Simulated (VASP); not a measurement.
# WSeS (v_r2.b): single point with PBEsol+D4

Slab: WSeS (v_r2.b), a slab with vacuum.

```
S W Se
1.0
     3.15732    0.00000    0.00000
    -1.57866    2.73432    0.00000
     0.00000    0.00000   24.52000
S W Se
1 1 1
Direct
  0.66667 0.33333 0.56890
  0.33333 0.66667 0.63205
  0.66667 0.33333 0.70233
```

```json
{
 "Program": "VASP 6.6.1",
 "Task": "single point",
 "Functional": "PBEsol",
 "Dispersion": "D4",
 "Potentials or basis": "VASP PAW PBE potentials, release 64 (S, W_sv, Se)",
 "Cutoff": "400 eV",
 "k mesh": "12 × 12 × 1",
 "Occupations": "gaussian, width 0.04 eV",
 "Spin": "no spin polarisation",
 "Dipole correction": "yes",
 "Further INCAR settings": "ALGO = Normal; EDIFF = 1e-06; NBANDS = 20; NELMDL = -8"
}
```

- Largest force: 0.064 eV/Å
- Band gap on the k mesh: 1.75 eV, indirect (least direct gap 2.06 eV)
- Dispersion energy per atom: -0.189 eV

Forces in eV/Å, atoms in the order of the input:
```
S    0.000  0.000 -0.048
W    0.000  0.000 -0.016
Se   0.000  0.000  0.064
```

Levels at points of the mesh, in eV from the valence-band top:
| k point | band 11 | band 12 | band 13 | band 14 | band 15 | band 16 |
| --- | --- | --- | --- | --- | --- | --- |
| (0.00, 0.00, 0.00) | -1.08 | -1.08 | -0.33 | 3.16 | 3.16 | 3.45 |
| (0.50, 0.00, 0.00) | -2.31 | -0.99 | -0.79 | 3.03 | 3.14 | 4.00 |

It took 3.7 min on 1 thread of AMD EPYC 7R43 64-Core Processor (Zen 3), on a shared host, peak memory 0.27 GiB.

Caveat: the PAW data sets were made with another functional, which shifts forces and pressure a little; spin-orbit coupling is left out, which moves the levels of the heavy elements.
